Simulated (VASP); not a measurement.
Input of a VASP 6.6.1 run:

The input INCAR:

```
SYSTEM = PaS
PREC = Accurate
ENCUT = 520
EDIFF = 1E-7
ISMEAR = 0
SIGMA = 0.05
LREAL = .False.
LASPH = .True.
NELM = 150
ALGO = Fast
ISIF = 2
LWAVE = .False.
LCHARG = .False.
ISPIN = 2
MAGMOM = 0.05 0.05 0 0
LORBIT = 11
LMAXMIX = 6
GGA = PS
NBANDS = 31
```

Contents of KPOINTS:

```
Automatic mesh
0
Gamma
  10 10 6
  0 0 0
```

File POSCAR:

```
PaS
1.0
    3.6206011596      0.0000000000      0.0000000000
   -1.8103005798      3.1355325812      0.0000000000
    0.0000000000      0.0000000000      7.1105727670
Pa S
2 2
Direct
    0.3333333333      0.6666666667      0.2500000000
    0.6666666667      0.3333333333      0.7500000000
    0.0000000000      0.0000000000      0.0000000000
    0.0000000000      0.0000000000      0.5000000000
```

Potentials or basis: VASP PAW PBE potentials, release 64 (Pa, S).

Launch:

```console
$ cat potpaw_PBE.64/Pa/POTCAR potpaw_PBE.64/S/POTCAR > POTCAR
$ mpirun -np 1 vasp_std > vasp.out
```

Predict the band gap on the k mesh.

zero (filled and empty bands overlap).

Predict the pressure.

-0.6 GPa.

What does it give for the net moment?

0.00 μB per cell.

Stress tensor (GPa, compression positive):
```
-0.57  0.00  0.00
 0.00 -0.57  0.00
 0.00  0.00 -0.66
```

Caveat: the PAW data sets were made with another functional, which shifts forces and pressure a little; spin-orbit coupling is left out, which moves the levels of the heavy elements.

The PBEsol single point behind this (4 atoms in its input) took 7.5 min of wall time on one MPI rank of Intel Xeon 6975P-C (Granite Rapids). The host was shared with other jobs, which can slow a run.
